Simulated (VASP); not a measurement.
# As in VASP: notebook

As is run at these levels: PBE; tasks: relaxation of cell and atoms, single point.

All numbers are computed with VASP 6.6.1; they aren't measurements. Logs are shortened: lines on timing, memory, paths and dates and some standing lists are left out, and cuts for length are marked.

### 1 The cell of the first run

The cell holds a slab with vacuum, 1 atom: a = 2.380 Å, b = 2.380 Å, c = 22.000 Å, α = 90.00°, β = 90.00°, γ = 90.00°.

### 2 Relaxation of cell and atoms, PBE

The input, INCAR:

```
PREC     = Accurate       # precision mode
ENCUT    = 500            # plane-wave cutoff, eV
EDIFF    = 1E-7           # SCF threshold, eV
ISMEAR   = -1             # smearing method
SIGMA    = 0.03           # smearing width, eV
LREAL    = F              # projectors in reciprocal space
LASPH    = T              # aspherical terms in the spheres
NELM     = 120            # most SCF steps
ALGO     = Normal         # electronic algorithm
ISIF     = 3              # what is computed and relaxed
LWAVE    = F              # write WAVECAR
LCHARG   = F              # write CHGCAR
LDIPOL   = T            
IDIPOL   = 3            
DIPOL    = 0.5 0.5 0.500
GGA      = PE             # functional
IBRION   = 2              # ionic algorithm
NSW      = 80             # ionic steps
EDIFFG   = -0.01          # ionic threshold
GGA_COMPAT= F            
NELMIN   = 4            
NELMDL   = -8
```

The input, KPOINTS:

```
Automatic mesh
0
Gamma
  12 12 1
```

The input, POSCAR:

```
As
1.0
    2.3800000000      0.0000000000      0.0000000000
    0.0000000000      2.3800000000      0.0000000000
    0.0000000000      0.0000000000     22.0000000000
As
1
Direct
    0.0000000000      0.0000000000      0.5000000000
```

Potentials or basis: VASP PAW PBE potentials, release 64 (As).

On the command line:

```
cat potpaw_PBE.64/As/POTCAR > POTCAR
mpirun -np 1 vasp_std > vasp.out
```

OUTCAR:

```text
PREC = Accurate
   ENCUT = 500
   EDIFF = 1E-7
   ISMEAR = -1
   LREAL = F
   LASPH = T
   NELM = 120
   ISIF = 3
   GGA = PE
   IBRION = 2
   NSW = 80
   EDIFFG = -0.01
   NELMIN = 4
   NELMDL = -8

 ion  position               nearest neighbor table
   1  0.000  0.000  0.500-

  LATTYP: Found a simple tetragonal cell.
 ALAT       =     2.3800000000
 C/A-ratio  =     9.2436974790

  Lattice vectors:

 A1 = (   2.3800000000,   0.0000000000,   0.0000000000)
 A2 = (   0.0000000000,   2.3800000000,   0.0000000000)
 A3 = (   0.0000000000,   0.0000000000,  22.0000000000)

Analysis of symmetry for initial positions (statically):
=====================================================================
 Subroutine PRICEL returns:
 Original cell was already a primitive cell.

 Routine SETGRP: Setting up the symmetry group for a
 simple tetragonal supercell.

 Subroutine GETGRP returns: Found 16 space group operations
 (whereof 16 operations were pure point group operations)
 out of a pool of 16 trial point group operations.

The static configuration has the point symmetry D_4h.

Analysis of symmetry for dynamics (positions and initial velocities):
=====================================================================
 Subroutine PRICEL returns:
 Original cell was already a primitive cell.

 Routine SETGRP: Setting up the symmetry group for a
 simple tetragonal supercell.

 Subroutine GETGRP returns: Found 16 space group operations
 (whereof 16 operations were pure point group operations)
 out of a pool of 16 trial point group operations.

The dynamic configuration has the point symmetry D_4h.

 Subroutine INISYM returns: Found 16 space group operations
 (whereof 16 operations are pure point group operations),
 and found     1 'primitive' translations

----------------------------------------------------------------------------------------

                                     Primitive cell

  volume of cell :     124.6168

  direct lattice vectors                    reciprocal lattice vectors
     2.380000000  0.000000000  0.000000000     0.420168067  0.000000000  0.000000000
     0.000000000  2.380000000  0.000000000     0.000000000  0.420168067  0.000000000
     0.000000000  0.000000000 22.000000000     0.000000000  0.000000000  0.045454545

  length of vectors
     2.380000000  2.380000000 22.000000000     0.420168067  0.420168067  0.045454545

  position of ions in fractional coordinates (direct lattice)
     0.000000000  0.000000000  0.500000000

  ion indices of the primitive-cell ions
   primitive index   ion index
                 1           1

----------------------------------------------------------------------------------------

 KPOINTS: Automatic mesh

Automatic generation of k-mesh.
 Grid dimensions read from file:
 generate k-points for:   12   12    1

 Generating k-lattice:

  Cartesian coordinates                     Fractional coordinates (reciprocal lattice)
     0.035014006  0.000000000  0.000000000     0.083333333  0.000000000  0.000000000
     0.000000000  0.035014006  0.000000000     0.000000000  0.083333333  0.000000000
     0.000000000  0.000000000  0.045454545     0.000000000  0.000000000  1.000000000

  Length of vectors
     0.035014006  0.035014006  0.045454545

  Shift w.r.t. Gamma in fractional coordinates (k-lattice)
     0.000000000  0.000000000  0.000000000

 Subroutine IBZKPT returns following result:
 ===========================================

 Found     28 irreducible k-points:

 Following reciprocal coordinates:
            Coordinates               Weight
  0.000000  0.000000  0.000000      1.000000
  0.083333  0.000000  0.000000      4.000000
  0.166667  0.000000  0.000000      4.000000
  0.250000  0.000000  0.000000      4.000000
  0.333333  0.000000  0.000000      4.000000
  0.416667  0.000000  0.000000      4.000000
[... 16 lines left out ...]
  0.333333  0.333333  0.000000      4.000000
  0.416667  0.333333  0.000000      8.000000
 [... further k-points ...]
   k-points           NKPTS =     28   k-points in BZ     NKDIM =     28   number of bands    NBANDS=      6
   number of dos      NEDOS =    301   number of ions     NIONS =      1
   total plane-waves  NPLWV =  51840
   dimension x,y,z NGX =    18 NGY =   18 NGZ =  160
   dimension x,y,z NGXF=    36 NGYF=   36 NGZF=  320
   ions per type =               1
   NGX,Y,Z   is equivalent  to a cutoff of  12.57, 12.57, 12.09 a.u.
   NGXF,Y,Z  is equivalent  to a cutoff of  25.15, 25.15, 24.18 a.u.
 SYSTEM =  unknown system
   PREC   = accura    normal or accurate (medium, high low for compatibility)
   ISTART =      0    job   : 0-new  1-cont  2-samecut
   ICHARG =      2    charge: 1-file 2-atom 10-const
   ISPIN  =      1    spin polarized calculation?
   LNONCOLLINEAR =      F non collinear calculations
   LSORBIT =      F    spin-orbit coupling
   LASPH  =      T    aspherical Exc in radial PAW
   ENCUT  =  500.0 eV  36.75 Ry    6.06 a.u.   4.34  4.34 40.11*2*pi/ulx,y,z
   NELM   =    120;   NELMIN=  4; NELMDL= -8     # of ELM steps
   EDIFF  = 0.1E-06   stopping-criterion for ELM
   LREAL  =      F    real-space projection
   EDIFFG = -.1E-01   stopping-criterion for IOM
   NSW    =     80    number of steps for IOM
   IBRION =      2    ionic relax: 0-MD 1-quasi-New 2-CG
   NFREE  =      1    steps in history (QN), initial steepest desc. (CG)
   ISIF   =      3    stress and relaxation
   ISYM   =      2    0-nonsym 1-usesym 2-fastsym
   POTIM  = 0.5000    time-step for ionic-motion
   TEBEG  =    0.0;   TEEND  =   0.0 temperature during run
   PSTRESS=    0.0 pullay stress
   NELECT =       5.0000    total number of electrons
   NUPDOWN=      -1.0000    fix difference up-down
   EMIN   =  10.00;   EMAX   =-10.00  energy-range for DOS
   EFERMI =   0.00;   METHOD = LEGACY
   ISMEAR =    -1;   SIGMA  =   0.03  broadening in eV -4-tet -1-fermi 0-gaus
   EFERMI_NEDOS =   21; number of points for ismear=-14 and -15
   IALGO  =     38    algorithm
   IMIX   =      4    mixing-type and parameters
     AMIX     =   0.40;   BMIX     =  1.00
     AMIX_MAG =   1.60;   BMIX_MAG =  1.00
  volume/ion in A,a.u.               =     124.62       840.96
  Fermi-wavevector in a.u.,A,eV,Ry     =   0.560453  1.059103  4.273695  0.314108
  Thomas-Fermi vector in A             =   1.596333
   LORBIT       =      0    0 simple, 1 ext, 2 COOP (PROOUT), +10 PAW based schemes
   GGA     = PE    functional components
   LHFCALC =     F    Hartree Fock is set to
   AEXX    =    0.0000 exact exchange contribution
   IVDW    =     0    specifies the selected vdW correction
   LEPSILON=     F    determine dielectric tensor
   LRPA    =     F    only Hartree local field effects (RPA)
 conjugate gradient relaxation of ions
 non-spin polarized calculation
  energy-cutoff  :      500.00
  volume of cell :      124.62
 maximum number of plane-waves:      3197
 NGX is ok and might be reduce to    18
   NGX =  9   NGY =  9   NGZ = 81

--------------------------------------- Ionic step        1  -------------------------------------------

 number of electron       4.9999999 magnetization

 dipolmoment           0.000000      0.000000     -0.000000 electrons x Angstroem

 Free energy of the ion-electron system (eV)
  ---------------------------------------------------
  ext. energy  EPLUGINS =         0.00000000
  ---------------------------------------------------
  free energy    TOTEN  =        -3.78279876 eV

  energy without entropy =       -3.77883646  energy(sigma->0) =       -3.78081761

------------------------ aborting loop because EDIFF is reached ----------------------------------------

  FORCE on cell =-STRESS in cart. coord.  units (eV):
  Direction    XX          YY          ZZ          XY          YZ          ZX
  --------------------------------------------------------------------------------------
  -------------------------------------------------------------------------------------
  Total        3.8065529      3.8065529     -0.0014428      0.0000000      0.0000000     -0.0000000
  in kB       48.9402138     48.9402138     -0.0185495      0.0000000      0.0000000     -0.0000000
  external PRESSURE =      32.6206260 kB  Pullay stress =       0.0000000 kB
[... 125 lines left out ...]
  energy  without entropy=       -4.0441884958  energy(sigma->0) =       -4.04728331

--------------------------------------- Ionic step        5  -------------------------------------------

 number of electron       5.0000001 magnetization

 dipolmoment           0.000000     -0.000000     -0.000000 electrons x Angstroem

 Free energy of the ion-electron system (eV)
  ---------------------------------------------------
  ext. energy  EPLUGINS =         0.00000000
  ---------------------------------------------------
  free energy    TOTEN  =        -4.05047193 eV

  energy without entropy =       -4.04469526  energy(sigma->0) =       -4.04758360

 E-fermi :  -3.6158     XC(G=0):  -2.0295

 val. band max:       -3.6451434403   @ k =   0.2500   0.1667   0.0000
 cond. band min:      -3.5705679587   @ k =   0.4167   0.3333   0.0000
 fundamental gap:      0.0745754816
 Fermi energy:        -3.6158138192

 k-point     1 :       0.0000    0.0000    0.0000
  band No.  band energies     occupation
      1     -17.3922      2.00000
      2      -7.0658      2.00000
      3       0.0407      0.00000
      4       1.1958      0.00000
      5       1.5546      0.00000
      6       2.3647      0.00000

 k-point     2 :       0.0833    0.0000    0.0000
  band No.  band energies     occupation
      1     -17.2451      2.00000
      2      -6.9207      2.00000
      3       0.1952      0.00000
      4       1.3504      0.00000
      5       1.4686      0.00000
      6       1.7120      0.00000
[... 190 lines left out ...]
 k-point    24 :       0.4167    0.3333    0.0000
  band No.  band energies     occupation
      1     -11.7380      2.00000
      2      -6.6582      2.00000
      3      -3.5706      0.36241
      4      -1.9447      0.00000
      5       3.5526      0.00000
      6       4.6923      0.00000

 [... further k-points ...]

------------------------ aborting loop because EDIFF is reached ----------------------------------------

 vacuum level on the upper side and lower side of the slab       (xc-potential included)        -0.018        -0.018

  FORCE on cell =-STRESS in cart. coord.  units (eV):
  Direction    XX          YY          ZZ          XY          YZ          ZX
  --------------------------------------------------------------------------------------
  -------------------------------------------------------------------------------------
  Total        0.0041145      0.0041145     -0.0018333      0.0000000      0.0000000      0.0000000
  in kB        0.0450317      0.0450317     -0.0200646      0.0000000      0.0000000      0.0000000
  external PRESSURE =       0.0233329 kB  Pullay stress =       0.0000000 kB

 VOLUME and BASIS-vectors are now :
 -----------------------------------------------------------------------------
  energy-cutoff  :      500.00
  volume of cell :      146.39
      direct lattice vectors                 reciprocal lattice vectors
     2.579601085  0.000000000 -0.000000000     0.387656838 -0.000000000  0.000000000
     0.000000000  2.579601085  0.000000000    -0.000000000  0.387656838 -0.000000000
    -0.000000000  0.000000000 21.999300682     0.000000000 -0.000000000  0.045455990
[... 7 lines left out ...]
  FREE ENERGIE OF THE ION-ELECTRON SYSTEM (eV)
  ---------------------------------------------------
  free  energy   TOTEN  =        -4.0504719308 eV

  energy  without entropy=       -4.0446952628  energy(sigma->0) =       -4.04758360

 reached required accuracy - stopping structural energy minimisation

 vacuum level on the upper side and lower side of the slab         1.427         1.427
```

Run time: 2.6 min. Hardware: 1 thread of Intel Xeon 8481C, shared host; peak memory 0.23 GiB.

What came out:

```yaml
Free_energy: -4.0505 eV
Relaxed_cell: a = 2.580 Å, b = 2.580 Å, c = 21.999 Å, α = 90.00°, β = 90.00°, γ = 90.00°
Space_group_after_relaxing_to_0.1_Å: P4/mmm (No. 123)
Energy_gained_by_relaxing: 267.7 meV/atom
Ionic_steps: 5
Band_gap_on_the_k_mesh: zero (an odd number of electrons rules out a gap without spin polarisation)
```

Step by step:
| step | energy change (eV) | largest force (eV/Å) | pressure (GPa) | volume (Å³) |
| --- | --- | --- | --- | --- |
| 1 | 0.0000 | 0.0000 | 3.26 | 124.62 |
| 2 | -0.0666 | 0.0000 | -1.37 | 174.58 |
| 3 | -0.2673 | 0.0000 | -0.07 | 147.55 |
| 4 | -0.2676 | 0.0000 | -0.03 | 146.99 |
| 5 | -0.2677 | 0.0000 | 0.00 | 146.39 |

Final structure:
```cif
data_structure
_symmetry_space_group_name_H-M 'P 1'
_symmetry_Int_Tables_number 1
_cell_length_a 2.5796
_cell_length_b 2.5796
_cell_length_c 21.9993
_cell_angle_alpha 90.000
_cell_angle_beta 90.000
_cell_angle_gamma 90.000
_cell_volume 146.39
loop_
_atom_site_label
_atom_site_type_symbol
_atom_site_fract_x
_atom_site_fract_y
_atom_site_fract_z
_atom_site_occupancy
As1 As 0.00000 0.00000 0.50000 1
```

Levels at points of the mesh, in eV from the Fermi level:
```tsv
k point	band 1	band 2	band 3	band 4	band 5	band 6
(0.00, 0.00, 0.00)	-13.78	-3.45	3.66	4.81	5.17	5.98
(0.50, 0.00, 0.00)	-9.81	-5.92	0.05	5.38	8.98	9.46
(0.50, 0.50, 0.00)	-5.43	-2.88	-2.88	3.27	4.29	9.66
```

Caveat: the volume moved by over 15 % at a fixed basis, so the end points are rough; an odd number of electrons without spin polarisation forces a metal; a magnetic or distorted state may lie lower.

### 3 Single point, PBE (plane stretched by 0.97)

The input, INCAR:

```
ALGO     = Normal         # electronic algorithm
DIPOL    = 0.5 0.5 0.500
EDIFF    = 1E-6           # SCF threshold, eV
ENCUT    = 400            # plane-wave cutoff, eV
GGA      = PE             # functional
GGA_COMPAT= F            
IDIPOL   = 3            
ISIF     = 2              # what is computed and relaxed
ISMEAR   = -1             # smearing method
LASPH    = T              # aspherical terms in the spheres
LCHARG   = F              # write CHGCAR
LDIPOL   = T            
LREAL    = F              # projectors in reciprocal space
LWAVE    = F              # write WAVECAR
NBANDS   = 8              # bands
NELM     = 120            # most SCF steps
NELMDL   = -8           
PREC     = Accurate       # precision mode
SIGMA    = 0.03           # smearing width, eV
```

The input, KPOINTS:

```
k-points
0
Gamma
  12 12 1
```

The input, POSCAR:

```
As
1.0
    2.4985754433      0.0000000000      0.0000000000
    0.0000000000      2.4985754433      0.0000000000
    0.0000000000      0.0000000000     16.0000000000
As
1
Direct
    0.0000000000      0.0000000000      0.5000000000
```

Potentials or basis: VASP PAW PBE potentials, release 64 (As).

On the command line:

```
cat potpaw_PBE.64/As/POTCAR > POTCAR
mpirun -np 1 vasp_std > vasp.out
```

Wall time 30 s (1 thread of Intel Xeon 8481C, shared host); peak memory 0.17 GiB.

Results (log left out):

| Quantity | Value |
| --- | --- |
| Free energy | -4.0130 eV |
| Band gap on the k mesh | zero (an odd number of electrons rules out a gap without spin polarisation) |

Levels at points of the mesh, in eV from the Fermi level:
```
           k point  band 1  band 2  band 3  band 4  band 5
(0.00, 0.00, 0.00)  -14.51   -3.95    3.42    4.75    5.18
(0.50, 0.00, 0.00)   -9.99   -6.58   -0.04    5.19    9.11
(0.50, 0.50, 0.00)   -4.87   -3.18   -3.18    3.62    4.01
```

Caveat: the cell differs from its parent crystal (plane stretched by 0.97); an odd number of electrons without spin polarisation forces a metal; a magnetic or distorted state may lie lower.

(Continued in part 2 of 2.)

The gap in the log of VASP goes by the Fermi energy; the results here count the filled bands.